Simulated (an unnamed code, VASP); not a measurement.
## CdI: VASP beside the unnamed code

Contents of INCAR:

```
SYSTEM = CdI
PREC = Accurate
ENCUT = 600
EDIFF = 1E-6
ISMEAR = 0
SIGMA = 0.1
LREAL = .False.
LASPH = .True.
NELM = 100
ALGO = Normal
ISIF = 3
LWAVE = .False.
LCHARG = .False.
GGA = PE
IBRION = 2
NSW = 80
EDIFFG = -0.01
```

The input KPOINTS:

```
Automatic mesh
0
Gamma
  12 12 12
  0 0 0
```

Contents of POSCAR:

```
CdI
1.0
   -2.5680294574      2.5680294574      3.6374111704
    2.5680294574     -2.5680294574      3.6374111704
    2.5680294574      2.5680294574     -3.6374111704
Cd I
1 1
Direct
    0.2500000000      0.7500000000      0.5000000000
    0.0000000000      0.0000000000      0.0000000000
```

Input for the unnamed code:

```yaml
crystal:
  lattice:
    - [-2.5680294574, 2.5680294574, 3.6374111704]
    - [2.5680294574, -2.5680294574, 3.6374111704]
    - [2.5680294574, 2.5680294574, -3.6374111704]
  atoms:
    - { symbol: Cd, position: [0.25, 0.75, 0.5] }
    - { symbol: I, position: [0.0, 0.0, 0.0] }
basis:
  ecutwfc: 420
kpoints:
  mp_grid: { grid: [12, 12, 12] }
hamiltonian:
  xc: pbe
scf:
  occupations: { method: gaussian, width: 0.1 }
output:
  forces: true
  stress: true
  eigenvalues: true
relax:
  adjacent_minimum: "off"
  f_tol: 0.01
  max_steps: 60
  cell: { stress_tol: 0.1 }
```

Alike in both runs: task relaxation of cell and atoms; functional PBE; k mesh 12 × 12 × 12; occupations gaussian, width 0.1 eV; no spin polarisation.

|  | VASP | unnamed code |
| --- | --- | --- |
| version | VASP 6.6.1 | unnamed code |
| potentials or method | VASP PAW PBE potentials, release 64 (Cd, I), cutoff 600 eV | scalar-relativistic, plane waves, PAW |
| valence electrons in the cell | 19 | 37 |

```tsv
	VASP	unnamed code	unnamed code less VASP
gap on the k mesh at the Fermi level, each at its own relaxed structure (eV)	none	none	-
relaxed volume (Å³/atom)	49.29	49.17	-0.116
relaxed cell length with the largest relative difference (Å)	5.187	5.183	-0.0041
```

A gap of «none» marks a metal or a gap that the smearing closes. VASP's potentials hold 19 valence electrons a cell and the unnamed code's 37, so a difference there can come from the potentials and not from the codes.

Neither program's run includes spin-orbit coupling.

Cost of the runs:

|  | VASP | unnamed code |
| --- | --- | --- |
| wall time | not given | 124 s |
| run on | 1 core | 1 thread |
| processor | virtual AMD Turin | not recorded |
| launch command | `mpirun -np 1 vasp_std > vasp.out` | `dft run input.yaml --threads 1 --pin off --max-ram 1331MiB --backend cpu --events-out ev --progress --plain --runs-dir out` |

Each time is that of a single run on a shared host, so it is rough. The unnamed code's time covers its whole relaxation, of 4 steps. The unnamed code was a development build. These times show the scale of the cost.
